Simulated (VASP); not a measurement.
A run of VASP 6.6.1 is set up as follows.

INCAR

```
SYSTEM = Ga12O19
PREC = Accurate ; ENCUT = 520
EDIFF = 1E-6 ; ISMEAR = -1
SIGMA = 0.01 ; LREAL = Auto
LASPH = .TRUE. ; NELM = 120
ALGO = Normal ; ISIF = 2
LWAVE = .FALSE. ; LCHARG = .TRUE.
GGA = PE ; LELF = .TRUE.
LVHAR = .TRUE. ; NBANDS = 156
GGA_COMPAT = .FALSE. ; ISYM = -1
```

The input KPOINTS:

```
explicit points
1
Reciprocal
  0.25000000   0.25000000   0.25000000 1
```

Contents of POSCAR:

```
Ga12O19
1.0
    0.0000000000      9.2496621800      0.0000000000
   -1.3977182400      0.0000000000      5.7085775500
    6.2279771500     -1.5416103600      0.0067278600
Ga O
12 19
Direct
    0.1109913380      0.6727608352      0.6803946110
    0.2244751262      0.3279960817      0.3039497513
    0.2977703250      0.1916597546      0.8049257751
    0.0217299580      0.7704016144      0.1690938106
    0.4467922366      0.6770552611      0.6829120251
    0.5478392715      0.3135338803      0.3050791577
    0.6319498155      0.1978321416      0.8106408343
    0.3597380802      0.7952358501      0.1730831098
    0.7743901765      0.6723774849      0.6835732008
    0.8749890322      0.3271632248      0.3004461901
    0.9663943018      0.1914526294      0.7991869129
    0.6930858421      0.7996138751      0.1813628841
    0.1653857436      0.7298074580      0.0075104957
    0.1614705108      0.2518021194      0.9777364734
    0.2715547051      0.4233201874      0.6408994849
    0.0564691842      0.5491708024      0.3416965085
    0.0468312871      0.1203546723      0.2623448804
    0.2804816461      0.8732412380      0.6774328333
    0.4996535953      0.7388697737      0.0066287590
    0.4931736989      0.2513866712      0.9808010833
    0.6028679472      0.4302377726      0.6446790163
    0.3902100652      0.5635220890      0.3399972497
    0.3846659204      0.1087509848      0.3196513390
    0.6083690496      0.8831046442      0.6658363332
    0.8266458804      0.7329673466      0.0068461763
    0.8269871183      0.2566688520      0.9759349769
    0.9353214075      0.4271660002      0.6402869847
    0.7198620364      0.5655235360      0.3427595365
    0.7162289585      0.1148708022      0.3180978298
    0.9433535516      0.8697824773      0.7032364968
    1.0255319889      1.0087785597      0.4468525054
```

Potentials or basis: VASP PAW PBE potentials, release 64 (Ga_d, O).

Command:

```bash
$ cat potpaw_PBE.64/Ga_d/POTCAR potpaw_PBE.64/O/POTCAR > POTCAR
$ mpirun -np 1 vasp_std > vasp.out
```

Task: Estimate the band gap on the k mesh.

Result: 3.70 eV.

Task: What does it give for the largest force?

Result: 0.210 eV/Å.

Task: Estimate the pressure.

Result: 4.9 GPa.

Stress tensor (GPa, compression positive):
```
 3.44  0.66 -2.61
 0.66  3.92  0.08
-2.61  0.08  7.41
```

Time and hardware: the PBE single point behind this (31 atoms in its input) took 3.2 min on one MPI rank of Intel Xeon Platinum 8259CL (Skylake/Cascade Lake). The host was shared, so the time is rough.
